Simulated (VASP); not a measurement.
Write the native input for VASP 6.6.1 that does the following.

| Property | Result |
| --- | --- |
| Task | single point |
| Functional | PBE0 |
| Potentials or basis | VASP PAW PBE potentials, release 64 (C_h, O_h) |
| Cutoff | 1000 eV |
| k mesh | 1 × 1 × 1 |
| Occupations | gaussian, width 0.01 eV |
| Spin | no spin polarisation |
| Dipole correction | no |
| Grid for exact exchange (PRECFOCK) | Normal |
| Further INCAR settings | ALGO = Normal; EDIFF = 1e-06; NBANDS = 15 |
| Share of exact exchange | 0.25 |

CO2, in a box:

```
C O
1.0
    11.00000    0.00000    0.00000
     0.00000   11.00000    0.00000
     0.00000    0.00000   11.00000
C O
1 2
Direct
  0.50000 0.50000 0.50000
  0.50000 0.50000 0.60545
  0.50000 0.50000 0.39455
```

The input as run:

POSCAR

```
CO2
1.0
   11.0000000000      0.0000000000      0.0000000000
    0.0000000000     11.0000000000      0.0000000000
    0.0000000000      0.0000000000     11.0000000000
C O
1 2
Direct
    0.5000000000      0.5000000000      0.5000000000
    0.5000000000      0.5000000000      0.6054545455
    0.5000000000      0.5000000000      0.3945454545
```

INCAR.step1

```
PREC = Accurate ; ENCUT = 1000
EDIFF = 1E-5 ; ISMEAR = 0
SIGMA = 0.01 ; LREAL = False
LASPH = True ; NELM = 120
ALGO = Normal ; ISIF = 2
LWAVE = True ; LCHARG = False
GGA = PE ; NBANDS = 15
GGA_COMPAT = False ; NELMDL = -8
```

INCAR.step2

```
PREC = Accurate ; ENCUT = 1000
EDIFF = 1E-6 ; ISMEAR = 0
SIGMA = 0.01 ; LREAL = False
LASPH = True ; NELM = 120
ALGO = Normal ; ISIF = 2
LWAVE = False ; LCHARG = False
GGA = PE ; LHFCALC = True
AEXX = 0.25 ; PRECFOCK = Normal
ISTART = 1 ; NBANDS = 15
GGA_COMPAT = False
```

KPOINTS

```
regular mesh
0
Gamma
  1 1 1
```

Potentials or basis: VASP PAW PBE potentials, release 64 (C_h, O_h).

Run with:

```sh
$ cat potpaw_PBE.64/C_h/POTCAR potpaw_PBE.64/O_h/POTCAR > POTCAR
$ cp INCAR.step1 INCAR
$ mpirun -np 1 vasp_gam > vasp.out
$ cp INCAR.step2 INCAR
$ mpirun -np 1 vasp_gam > vasp.out
```

Results of the run:

```yaml
Largest_force: 0.391 eV/Å
Gap_between_the_frontier_levels: 10.21 eV
```

Caveat: the PAW data sets were made with another functional, which shifts forces and pressure a little.

Wall time 8.3 min on 1 thread of Intel(R) Xeon(R) 6975P-C (Granite Rapids), on a shared host, peak memory 2.4 GiB.
